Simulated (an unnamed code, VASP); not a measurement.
Two plane-wave programs on Mn

The input INCAR:

```
SYSTEM = Mn
PREC = Accurate ; ENCUT = 500
EDIFF = 1E-6 ; ISMEAR = -1
SIGMA = 0.05 ; LREAL = .False.
LASPH = .True. ; NELM = 200
ALGO = Normal ; ISIF = 2
LWAVE = .False. ; LCHARG = .False.
ISPIN = 2 ; MAGMOM = 0.918 -0.918
LORBIT = 11 ; LMAXMIX = 4
GGA = PS ; NBANDS = 24
GGA_COMPAT = .False.
```

KPOINTS

```
Automatic mesh
0
Gamma
  14 14 10
  0 0 0
```

The input POSCAR:

```
Mn
1.0
    2.5073525036      0.0000000000      0.0000000000
    0.0000000000      2.5073525036      0.0000000000
    0.0000000000      0.0000000000      3.4820486630
Mn
2
Direct
    0.0000000000      0.0000000000      0.0000000000
    0.5000000000      0.5000000000      0.5000000000
```

Input for the unnamed code:

```yaml
crystal:
  lattice:
    - [2.5073525036, 0.0, 0.0]
    - [0.0, 2.5073525036, 0.0]
    - [0.0, 0.0, 3.482048663]
  atoms:
    - { symbol: Mn, position: [0.0, 0.0, 0.0], spin: 0.918 }
    - { symbol: Mn, position: [0.5, 0.5, 0.5], spin: -0.918 }
hamiltonian:
  xc: pbesol
  pseudopotentials:
    kind: paw
    paw:
      Mn: "pseudopotentials/Mn.paw"
basis:
  ecutwfc: 420
  fft_grid_basis: typed
kpoints:
  mp_grid: { grid: [14, 14, 10], shift: [0, 0, 0] }
magnetization:
  spin_polarized: true
scf:
  occupations: { method: fermi_dirac, width: 0.05 }
  lower_state_search: "off"
output:
  stress: true
```

Alike in both runs: task single point; functional PBEsol; k mesh 14 × 14 × 10; occupations fermi-dirac, width 0.05 eV; collinear spin.

|  | VASP | unnamed code |
| --- | --- | --- |
| version | VASP 6.6.1 | unnamed code |
| potentials or method | VASP PAW PBE potentials, release 64 (Mn_pv) | plane waves (420 eV) with PAW, scalar-relativistic |
| plane-wave cutoff (eV) | 500 | 420 |
| valence electrons in the cell | 26 | 30 |

The unnamed code gave:

* pressure (GPa): -6.2
* traceless stress, the component that is largest in VASP (GPa): -1.67
* net moment per atom (μB): 0.00
* size of the moment on the site where the two differ most (μB): 1.31

Problem. Which values does VASP return?

Solution. Pressure (GPa): -5.8; traceless stress, the component that is largest in VASP (GPa): -1.80; net moment per atom (μB): 0.00; size of the moment on the site where the two differ most (μB): 1.38.

VASP's potentials were made for PBE, not for PBEsol, and the unnamed code warns of the same on its side. Site moments also hang on the region over which each program counts them. VASP's potentials hold 26 valence electrons a cell and the unnamed code's 30, so a difference there can come from the potentials and not from the codes.

Run times:

- unnamed code: 11 s of wall time on 2 threads of an Intel Xeon Platinum 8259CL (Skylake/Cascade Lake).

Each time is that of a single run on a host shared with other jobs, which can slow it. A time includes anything else that the run computed. The unnamed code was a development build.
